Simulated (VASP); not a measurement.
Write the native input for VASP 6.6.1 that does the following.

```yaml
Task: single point
Functional: PBE
Potentials_or_basis: VASP PAW PBE potentials, release 64 (Dy_3, Be, O), 4f in core
Cutoff: 600 eV
k_mesh: 4 × 4 × 4
Occupations: gaussian, width 0.1 eV
Spin: no spin polarisation
Dipole_correction: no
Mended: yes
Further_INCAR_settings: ALGO = Normal; EDIFF = 1e-06; NBANDS = 24
```

The structure of Dy2Be3O lies in POSCAR:

```
Dy2Be3O
1.0
    4.4963595400      0.0000000000      0.0000000000
    0.0000000000      4.4963595400      0.0000000000
    0.0000000000      0.0000000000      4.6762205300
Dy Be O
2 3 1
Direct
    0.0000000000      0.5000000000      0.0000000000
    0.5000000000      0.0000000000      0.0000000000
    0.0000000000      0.5000000000      0.5000000000
    0.5000000000      0.0000000000      0.5000000000
    0.0000000000      0.0000000000      0.0000000000
    0.5000000000      0.5000000000      0.0000000000
```

The cell was built from a structure type or drawn by symmetry, and may not be a known phase.

One way to write it, as run:

INCAR

```
PREC = Accurate
ENCUT = 600
EDIFF = 1E-6
ISMEAR = 0
SIGMA = 0.1
LREAL = False
LASPH = True
NELM = 200
ALGO = Normal
ISIF = 2
LWAVE = False
LCHARG = True
GGA = PE
LELF = True
LVHAR = True
NBANDS = 24
GGA_COMPAT = False
LMAXMIX = 6
```

KPOINTS

```
regular mesh
0
Gamma
  4 4 4
```

Potentials or basis: VASP PAW PBE potentials, release 64 (Dy_3, Be, O), 4f in core.

Run with:

```sh
$ cat potpaw_PBE.64/Dy_3/POTCAR potpaw_PBE.64/Be/POTCAR potpaw_PBE.64/O/POTCAR > POTCAR
$ mpirun -np 1 vasp_std > vasp.out
```

Results of the run:

```
Pressure               : 23.7 GPa
Band gap on the k mesh : zero (bands 15 and 16 overlap by 2.26 eV)
```

Caveat: the cell stands under pressure; spin-orbit coupling is left out, which moves the levels of the heavy elements; the 4f electrons are frozen in the core, so they carry no moment and show no levels; the run has no spin polarisation.

Run time: 20 s on 1 thread of Intel(R) Xeon(R) 6975P-C (Granite Rapids) (shared host), peak memory 0.24 GiB.
